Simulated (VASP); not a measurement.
**Al: single point with r2SCAN+rVV10**

Crystal: Al.

```
CELL_PARAMETERS angstrom
0.00000 2.03279 2.03279
2.03279 0.00000 2.03279
2.03279 2.03279 0.00000
ATOMIC_POSITIONS crystal
Al 0.00000 0.00000 0.00000
```

```json
{
 "Program": "VASP 6.6.1",
 "Task": "single point",
 "Functional": "r2SCAN",
 "Dispersion": "rVV10",
 "Potentials or basis": "VASP PAW PBE potentials, release 64 (Al)",
 "Cutoff": "550 eV",
 "k mesh": "18 × 18 × 18",
 "Occupations": "gaussian, width 0.1 eV",
 "Spin": "no spin polarisation"
}
```

```yaml
Pressure: -5.0 GPa
Band_gap_on_the_k_mesh: zero (an odd number of electrons rules out a gap without spin polarisation)
```

Levels at points of the mesh, in eV from the Fermi level:
| k point | band 1 | band 2 | band 3 | band 4 | band 5 | band 6 |
| --- | --- | --- | --- | --- | --- | --- |
| (0.00, 0.00, 0.00) | -11.71 | 13.22 | 13.22 | 13.22 | 14.97 | 14.97 |
| (0.50, 0.00, 0.00) | -4.92 | -4.51 | 12.00 | 12.00 | 12.11 | 12.11 |
| (0.50, 0.50, 0.00) | -3.12 | -1.64 | 5.46 | 5.91 | 5.91 | 9.72 |

It took 82 s on 1 thread of Intel Xeon 8481C, with other jobs on the host, peak memory 0.22 GiB.

Caveat: the cell stands under tension; the PAW data sets were made with another functional, which shifts forces and pressure a little.
